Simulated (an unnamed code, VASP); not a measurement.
## BeTe in VASP and in the unnamed code

File INCAR:

```
PREC = Accurate
ENCUT = 600
EDIFF = 1E-6
ISMEAR = 0
SIGMA = 0.02
LREAL = F
LASPH = T
NELM = 120
ALGO = Normal
ISIF = 2
LWAVE = F
LCHARG = T
GGA = PS
LELF = T
LVHAR = T
NBANDS = 11
GGA_COMPAT = F
```

The input KPOINTS:

```
Automatic mesh
0
Gamma
  8 8 8
```

POSCAR

```
BeTe
1.0
    0.0000000000      2.7700000000      2.7700000000
    2.7700000000      0.0000000000      2.7700000000
    2.7700000000      2.7700000000      0.0000000000
Be Te
1 1
Direct
    0.0162454874     -0.0162454874      0.0162454874
    0.7500000000      0.7500000000      0.7500000000
```

Input for the unnamed code:

```yaml
crystal:
  lattice:
    - [0.0, 2.77, 2.77]
    - [2.77, 0.0, 2.77]
    - [2.77, 2.77, 0.0]
  atoms:
    - { symbol: Be, position: [0.0162454874, -0.0162454874, 0.0162454874] }
    - { symbol: Te, position: [0.75, 0.75, 0.75] }
basis:
  ecutwfc: 420
kpoints:
  mp_grid: { grid: [8, 8, 8] }
hamiltonian:
  xc: pbesol
scf:
  occupations: { method: gaussian, width: 0.02 }
output:
  forces: true
  stress: true
  eigenvalues: true
```

Change from the starting cell: one atom moved.

Alike in both runs: task single point; functional PBEsol; k mesh 8 × 8 × 8; occupations gaussian, width 0.02 eV; no spin polarisation.

|  | VASP | unnamed code |
| --- | --- | --- |
| version | VASP 6.6.1 | unnamed code |
| potentials or method | VASP PAW PBE potentials, release 64 (Be, Te), cutoff 600 eV | scalar-relativistic, plane waves, PAW |
| valence electrons in the cell | 8 | 18 |

VASP gave:

* gap on the k mesh at the Fermi level (eV): 1.44
* least direct gap on the mesh (eV): 3.13
* pressure (GPa): 2.8
* traceless stress, the component that is largest in VASP (GPa): -2.09
* rms of the force components (eV/Å): 0.394

Q: Which values does the unnamed code return?

A: gap on the k mesh at the Fermi level (eV): 1.46; least direct gap on the mesh (eV): 3.15; pressure (GPa): 2.5; traceless stress, the component that is largest in VASP (GPa): -2.02; rms of the force components (eV/Å): 0.388.

VASP's potentials were made for PBE, not for PBEsol. Atom by atom the forces differ by 0.006 eV/Å (rms over components). VASP's potentials hold 8 valence electrons a cell and the unnamed code's 18, so a difference there can come from the potentials and not from the codes.

Neither program's run includes spin-orbit coupling.

Run times:

- unnamed code: 9.5 s of wall time on 1 thread (processor not recorded), started by `dft run input.yaml --threads 1 --pin off --max-ram 1331MiB --backend cpu --events-out ev --progress --plain --runs-dir out`.

Each run was timed once on a host shared with other jobs, which can slow it. A run may also have computed things that aren't shown. The unnamed code was a development build.
